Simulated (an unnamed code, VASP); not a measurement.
# One calculation of Sb, two programs

INCAR

```
SYSTEM = Sb
PREC = Accurate
ENCUT = 500
EDIFF = 1E-7
ISMEAR = 0
SIGMA = 0.1
LREAL = .FALSE.
LASPH = .TRUE.
NELM = 120
ALGO = Normal
ISIF = 3
LWAVE = .FALSE.
LCHARG = .FALSE.
GGA = PE
IBRION = 2
NSW = 80
EDIFFG = -0.05
GGA_COMPAT = .FALSE.
NELMIN = 4
```

The input KPOINTS:

```
Automatic mesh
0
G
  10 10 10
  0 0 0
```

POSCAR

```
Sb
1.0
   -1.4331289437      1.4331289437      1.4331289437
    1.4331289437     -1.4331289437      1.4331289437
    1.4331289437      1.4331289437     -1.4331289437
Sb
1
Direct
    0.0000000000      0.0000000000      0.0000000000
```

Input for the unnamed code:

```yaml
crystal:
  lattice:
    - [-1.4331289437, 1.4331289437, 1.4331289437]
    - [1.4331289437, -1.4331289437, 1.4331289437]
    - [1.4331289437, 1.4331289437, -1.4331289437]
  atoms:
    - { symbol: Sb, position: [0.0, 0.0, 0.0] }
basis:
  ecutwfc: 420
kpoints:
  mp_grid: { grid: [10, 10, 10] }
hamiltonian:
  xc: pbe
scf:
  occupations: { method: gaussian, width: 0.1 }
output:
  forces: true
  stress: true
  eigenvalues: true
relax:
  adjacent_minimum: "off"
  f_tol: 0.05
  max_steps: 60
  cell: { stress_tol: 0.5 }
```

Alike in both runs: task relaxation of cell and atoms; functional PBE; k mesh 10 × 10 × 10; occupations gaussian, width 0.1 eV; no spin polarisation.

```csv
,VASP,unnamed code
version,VASP 6.6.1,unnamed code
potentials or method,"VASP PAW PBE potentials, release 64 (Sb), cutoff 500 eV","scalar-relativistic, plane waves, PAW"
valence electrons in the cell,5,15
```

```tsv
	VASP	unnamed code	unnamed code less VASP
gap on the k mesh at the Fermi level, each at its own relaxed structure (eV)	none	none	-
relaxed volume (Å³/atom)	27.33	27.28	-0.047
relaxed cell length with the largest relative difference (Å)	3.287	3.285	-0.0019
```

A gap of «none» marks a metal or a gap that the smearing closes. VASP's potentials hold 5 valence electrons a cell and the unnamed code's 15, so a difference there can come from the potentials and not from the codes.

Spin-orbit coupling is off throughout. Noted on VASP's run: the volume moved by over 15 %.

Cost of the runs:

- unnamed code: 5.9 s of wall time on 1 thread of an Intel Xeon 6975P-C (Granite Rapids), started by `dft run input.yaml --threads 1 --pin off --max-ram 2560MiB --backend cpu --events-out ev --progress --plain --runs-dir out`.

Each run was timed once on a shared host, so it is rough. The unnamed code's time covers its whole relaxation, of 13 steps. The unnamed code was a development build. These times show the scale of the cost.
